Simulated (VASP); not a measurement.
# Te (Fm-3m) in VASP: notebook, part 2 of 3

VASP 6.6.1. Earlier steps stand in the parts before.

**4. Electric field gradients, PBE (27.68 Å³/atom)**

This run uses another cell than the first one, of 27.68 Å³/atom.

Input file INCAR:

```
SYSTEM = Te
  ALGO = Normal
  EDIFF = 1E-8
  ENCUT = 520
  GGA = PE
  ISIF = 2
  ISMEAR = -1
  LASPH = .True.
  LCHARG = .False.
  LEFG = .True.
  LREAL = .False.
  LWAVE = .False.
  NBANDS = 9
  NELM = 80
  PREC = Accurate
  SIGMA = 0.05
```

Input file KPOINTS:

```
k-points
0
Gamma
  14 14 14
  0 0 0
```

Input file POSCAR:

```
Te
1.0
    0.0000000000      2.4008579584      2.4008579584
    2.4008579584      0.0000000000      2.4008579584
    2.4008579584      2.4008579584      0.0000000000
Te
1
Direct
    0.0000000000      0.0000000000      0.0000000000
```

Potentials or basis: VASP PAW PBE potentials, release 64 (Te).

Launch:

```bash
$ cat potpaw_PBE.64/Te/POTCAR > POTCAR
$ mpirun -np 1 vasp_std > vasp.out
```

OUTCAR:

```text
SYSTEM = Te
   EDIFF = 1E-8
   ENCUT = 520
   GGA = PE
   ISIF = 2
   ISMEAR = -1
   LASPH = .True.
   LREAL = .False.
   NELM = 80
   PREC = Accurate

 ion  position               nearest neighbor table
   1  0.000  0.000  0.000-

  LATTYP: Found a face centered cubic cell.
 ALAT       =     4.8017159168

  Lattice vectors:

 A1 = (   0.0000000000,   2.4008579584,   2.4008579584)
 A2 = (   2.4008579584,   0.0000000000,   2.4008579584)
 A3 = (   2.4008579584,   2.4008579584,   0.0000000000)

[... 492 lines left out ...]
    total drift:                                0.000000      0.000000      0.000000

  FREE ENERGIE OF THE ION-ELECTRON SYSTEM (eV)
  ---------------------------------------------------
  free  energy   TOTEN  =        -2.7271872183 eV

  energy  without entropy=       -2.7171784030  energy(sigma->0) =       -2.72218281

 Electric field gradients (V/A^2)
---------------------------------------------------------------------
 ion       V_xx      V_yy      V_zz      V_xy      V_xz      V_yz
---------------------------------------------------------------------
   1       0.000    -0.000    -0.000     0.000     0.000     0.000
---------------------------------------------------------------------

 Electric field gradients after diagonalization (V/A^2)
 (convention: |V_zz| > |V_xx| > |V_yy|)
----------------------------------------------------------------------
 ion       V_xx      V_yy      V_zz     asymmetry (V_yy - V_xx)/ V_zz
----------------------------------------------------------------------
   1      -0.000    -0.000     0.000       0.000
----------------------------------------------------------------------

           NMR quadrupolar parameters

 Cq : quadrupolar parameter    Cq=e*Q*V_zz/h
 eta: asymmetry parameters     (V_yy - V_xx)/ V_zz
 Q  : nuclear electric quadrupole moment in mb (millibarn)
----------------------------------------------------------------------
 ion       Cq(MHz)       eta       Q (mb)
----------------------------------------------------------------------
   1       0.000       0.000       1.000
----------------------------------------------------------------------
```

OSZICAR:

```text
N       E                     dE             d eps       ncg     rms          rms(c)
DAV:   1     0.104470023749E+02    0.10447E+02   -0.23692E+03  1872   0.512E+02
DAV:   2    -0.243634982212E+01   -0.12883E+02   -0.12510E+02  2589   0.692E+01
DAV:   3    -0.272921130494E+01   -0.29286E+00   -0.28855E+00  2371   0.102E+01
DAV:   4    -0.273061253093E+01   -0.14012E-02   -0.14007E-02  2565   0.826E-01
DAV:   5    -0.273061748238E+01   -0.49514E-05   -0.49515E-05  2407   0.428E-02    0.658E+00
DAV:   6    -0.272801062658E+01    0.26069E-02   -0.29341E-03  2147   0.272E-01    0.405E+00
DAV:   7    -0.272721403235E+01    0.79659E-03   -0.64469E-03  2101   0.404E-01    0.215E-01
DAV:   8    -0.272719000823E+01    0.24024E-04   -0.20221E-04  2139   0.849E-02    0.470E-02
DAV:   9    -0.272718874952E+01    0.12587E-05   -0.36481E-06  2697   0.141E-02    0.671E-03
DAV:  10    -0.272718732259E+01    0.14269E-05   -0.66633E-07  2183   0.381E-03    0.815E-03
DAV:  11    -0.272718718276E+01    0.13983E-06   -0.41741E-08  2156   0.124E-03    0.553E-04
DAV:  12    -0.272718721555E+01   -0.32796E-07   -0.15868E-09  1313   0.235E-04    0.346E-04
DAV:  13    -0.272718721831E+01   -0.27553E-08   -0.29748E-10  1128   0.117E-04
   1 F= -.27271872E+01 E0= -.27221828E+01  d E =-.100088E-01
```

stdout:

```text
POSCAR found type information on POSCAR Te
 POSCAR found :  1 types and       1 ions
 scaLAPACK will be used
 LDA part: xc-table for (Slater+PW92), standard interpolation
 POSCAR, INCAR and KPOINTS ok, starting setup
 FFT: planning ... GRIDC
 FFT: planning ... GRID_SOFT
 FFT: planning ... GRID
 WAVECAR not read
 entering main loop
ion   1
```

Run time: 42 s. Hardware: 1 thread of Intel Xeon 8259CL, shared host; peak memory 0.17 GiB.

What came out:

```yaml
Free_energy: -2.7272 eV
Pressure: 1.0 GPa
Band_gap_on_the_k_mesh: zero (bands 3 and 4 overlap by 5.28 eV)
Largest_electric_field_gradient_by_atom: zero within the noise of the run
```

Caveat: spin-orbit coupling is left out, which moves the levels of the heavy elements.

**5. Electric field gradients, PBE**

This run uses another cell than the first one, of 28.24 Å³/atom.

Input file INCAR:

```
SYSTEM = Te
PREC = Accurate
ENCUT = 520
EDIFF = 1E-8
ISMEAR = -1
SIGMA = 0.05
LREAL = .FALSE.
LASPH = .TRUE.
NELM = 80
ALGO = Normal
ISIF = 2
LWAVE = .FALSE.
LCHARG = .FALSE.
GGA = PE
LEFG = .TRUE.
NBANDS = 9
```

Input file KPOINTS:

```
Automatic mesh
0
G
  14 14 14
  0 0 0
```

Input file POSCAR:

```
Te
1.0
    0.0000000000      2.4170804638      2.4170804638
    2.4170804638      0.0000000000      2.4170804638
    2.4170804638      2.4170804638      0.0000000000
Te
1
Direct
    0.0000000000      0.0000000000      0.0000000000
```

Potentials or basis: VASP PAW PBE potentials, release 64 (Te).

Launch:

```bash
$ cat potpaw_PBE.64/Te/POTCAR > POTCAR
$ mpirun -np 1 vasp_std > vasp.out
```

OUTCAR:

```text
SYSTEM = Te
   PREC = Accurate
   ENCUT = 520
   EDIFF = 1E-8
   ISMEAR = -1
   LREAL = .FALSE.
   LASPH = .TRUE.
   NELM = 80
   ISIF = 2
   GGA = PE

 ion  position               nearest neighbor table
   1  0.000  0.000  0.000-

  LATTYP: Found a face centered cubic cell.
 ALAT       =     4.8341609276

  Lattice vectors:

 A1 = (   0.0000000000,   2.4170804638,   2.4170804638)
 A2 = (   2.4170804638,   0.0000000000,   2.4170804638)
 A3 = (   2.4170804638,   2.4170804638,   0.0000000000)

Analysis of symmetry for initial positions (statically):
=====================================================================
 Subroutine PRICEL returns:
 Original cell was already a primitive cell.

 Routine SETGRP: Setting up the symmetry group for a
 face centered cubic supercell.

 Subroutine GETGRP returns: Found 48 space group operations
 (whereof 48 operations were pure point group operations)
 out of a pool of 48 trial point group operations.

The static configuration has the point symmetry O_h .

Analysis of symmetry for dynamics (positions and initial velocities):
=====================================================================
 Subroutine PRICEL returns:
 Original cell was already a primitive cell.

 Routine SETGRP: Setting up the symmetry group for a
 face centered cubic supercell.

 Subroutine GETGRP returns: Found 48 space group operations
 (whereof 48 operations were pure point group operations)
 out of a pool of 48 trial point group operations.

The dynamic configuration has the point symmetry O_h .

 Subroutine INISYM returns: Found 48 space group operations
 (whereof 48 operations are pure point group operations),
 and found     1 'primitive' translations

----------------------------------------------------------------------------------------

                                     Primitive cell

  volume of cell :      28.2425

  direct lattice vectors                    reciprocal lattice vectors
     0.000000000  2.417080464  2.417080464    -0.206861132  0.206861132  0.206861132
     2.417080464  0.000000000  2.417080464     0.206861132 -0.206861132  0.206861132
     2.417080464  2.417080464  0.000000000     0.206861132  0.206861132 -0.206861132

  length of vectors
     3.418267973  3.418267973  3.418267973     0.358293990  0.358293990  0.358293990

  position of ions in fractional coordinates (direct lattice)
     0.000000000  0.000000000  0.000000000

  ion indices of the primitive-cell ions
   primitive index   ion index
                 1           1

----------------------------------------------------------------------------------------

 KPOINTS: Automatic mesh

Automatic generation of k-mesh.
 Grid dimensions read from file:
 generate k-points for:   14   14   14

 Generating k-lattice:

  Cartesian coordinates                     Fractional coordinates (reciprocal lattice)
[... 62 lines left out ...]
   EDIFFG = 0.1E-06   stopping-criterion for IOM
   NSW    =      0    number of steps for IOM
   IBRION =     -1    ionic relax: 0-MD 1-quasi-New 2-CG
   NFREE  =      0    steps in history (QN), initial steepest desc. (CG)
   ISIF   =      2    stress and relaxation
   ISYM   =      2    0-nonsym 1-usesym 2-fastsym
   POTIM  = 0.5000    time-step for ionic-motion
   TEBEG  =    0.0;   TEEND  =   0.0 temperature during run
   PSTRESS=    0.0 pullay stress
   NELECT =       6.0000    total number of electrons
   NUPDOWN=      -1.0000    fix difference up-down
   EMIN   =  10.00;   EMAX   =-10.00  energy-range for DOS
   EFERMI =   0.00;   METHOD = LEGACY
   ISMEAR =    -1;   SIGMA  =   0.05  broadening in eV -4-tet -1-fermi 0-gaus
   EFERMI_NEDOS =   21; number of points for ismear=-14 and -15
   IALGO  =     38    algorithm
   IMIX   =      4    mixing-type and parameters
     AMIX     =   0.40;   BMIX     =  1.00
     AMIX_MAG =   1.60;   BMIX_MAG =  1.00
  volume/ion in A,a.u.               =      28.24       190.59
  Fermi-wavevector in a.u.,A,eV,Ry     =   0.976842  1.845963 12.982944  0.954219
  Thomas-Fermi vector in A             =   2.107492
   LORBIT       =      0    0 simple, 1 ext, 2 COOP (PROOUT), +10 PAW based schemes
   GGA     = PE    functional components
   LHFCALC =     F    Hartree Fock is set to
   AEXX    =    0.0000 exact exchange contribution
   IVDW    =     0    specifies the selected vdW correction
   LEPSILON=     F    determine dielectric tensor
   LRPA    =     F    only Hartree local field effects (RPA)
 non-spin polarized calculation
  energy-cutoff  :      520.00
  volume of cell :       28.24
 maximum number of plane-waves:       778
 NGX is ok and might be reduce to    28
   NGX = 13   NGY = 13   NGZ = 13

 number of electron       6.0000000 magnetization

 Free energy of the ion-electron system (eV)
  ---------------------------------------------------
  ext. energy  EPLUGINS =         0.00000000
  ---------------------------------------------------
  free energy    TOTEN  =        -2.72871961 eV

  energy without entropy =       -2.71831267  energy(sigma->0) =       -2.72351614

 E-fermi :   7.8890     XC(G=0): -10.1245

 val. band max:        7.8791634597   @ k =  -0.4286   0.2857   0.0714
 cond. band min:       7.8928319867   @ k =  -0.4286   0.2857   0.1429
 fundamental gap:      0.0136685270
 Fermi energy:         7.8890386024

 k-point     1 :       0.0000    0.0000    0.0000
  band No.  band energies     occupation
      1      -5.9868      2.00000
      2      10.9426      0.00000
      3      10.9426      0.00000
      4      10.9426      0.00000
      5      17.4112      0.00000
      6      17.4112      0.00000
      7      17.4112      0.00000
      8      17.6868      0.00000
      9      18.4584      0.00000
[... 265 lines left out ...]
 k-point    24 :       0.2857    0.1429    0.0000
  band No.  band energies     occupation
      1      -4.7325      2.00000
      2       6.2417      2.00000
      3       9.1023      0.00000
      4       9.2357      0.00000
      5      14.8811      0.00000
      6      16.2973      0.00000
      7      18.9018      0.00000
      8      19.5547      0.00000
      9      22.1029      0.00000

 [... further k-points ...]
[... 5 lines left out ...]
  --------------------------------------------------------------------------------------
  -------------------------------------------------------------------------------------
  Total       -0.0186429     -0.0186429     -0.0186429      0.0000000     -0.0000000      0.0000000
  in kB       -1.0575977     -1.0575977     -1.0575977      0.0000000     -0.0000000      0.0000000
  external PRESSURE =      -1.0575977 kB  Pullay stress =       0.0000000 kB

 VOLUME and BASIS-vectors are now :
 -----------------------------------------------------------------------------
  energy-cutoff  :      520.00
  volume of cell :       28.24
      direct lattice vectors                 reciprocal lattice vectors
     0.000000000  2.417080464  2.417080464    -0.206861132  0.206861132  0.206861132
     2.417080464  0.000000000  2.417080464     0.206861132 -0.206861132  0.206861132
     2.417080464  2.417080464  0.000000000     0.206861132  0.206861132 -0.206861132

 POSITION                                       TOTAL-FORCE (eV/Angst)
 -----------------------------------------------------------------------------------
      0.00000      0.00000      0.00000         0.000000      0.000000      0.000000
 -----------------------------------------------------------------------------------
    total drift:                                0.000000      0.000000      0.000000

  FREE ENERGIE OF THE ION-ELECTRON SYSTEM (eV)
  ---------------------------------------------------
  free  energy   TOTEN  =        -2.7287196064 eV

  energy  without entropy=       -2.7183126664  energy(sigma->0) =       -2.72351614

 Electric field gradients (V/A^2)
---------------------------------------------------------------------
 ion       V_xx      V_yy      V_zz      V_xy      V_xz      V_yz
---------------------------------------------------------------------
   1      -0.000    -0.000     0.000     0.000     0.000     0.000
---------------------------------------------------------------------

 Electric field gradients after diagonalization (V/A^2)
 (convention: |V_zz| > |V_xx| > |V_yy|)
----------------------------------------------------------------------
 ion       V_xx      V_yy      V_zz     asymmetry (V_yy - V_xx)/ V_zz
----------------------------------------------------------------------
   1      -0.000    -0.000     0.000       0.000
----------------------------------------------------------------------

           NMR quadrupolar parameters

 Cq : quadrupolar parameter    Cq=e*Q*V_zz/h
 eta: asymmetry parameters     (V_yy - V_xx)/ V_zz
 Q  : nuclear electric quadrupole moment in mb (millibarn)
----------------------------------------------------------------------
 ion       Cq(MHz)       eta       Q (mb)
----------------------------------------------------------------------
   1       0.000       0.000       1.000
----------------------------------------------------------------------
```

Wall time 43 s (1 thread of Intel Xeon 8259CL, shared host); peak memory 0.17 GiB.

Results:

| Item | Value |
| --- | --- |
| Free energy | -2.7287 eV |
| Pressure | -0.1 GPa |
| Band gap on the k mesh | zero (bands 3 and 4 overlap by 5.10 eV) |
| Largest electric field gradient by atom | zero within the noise of the run |

Caveat: spin-orbit coupling is left out, which moves the levels of the heavy elements.

(Continued in part 3 of 3.)
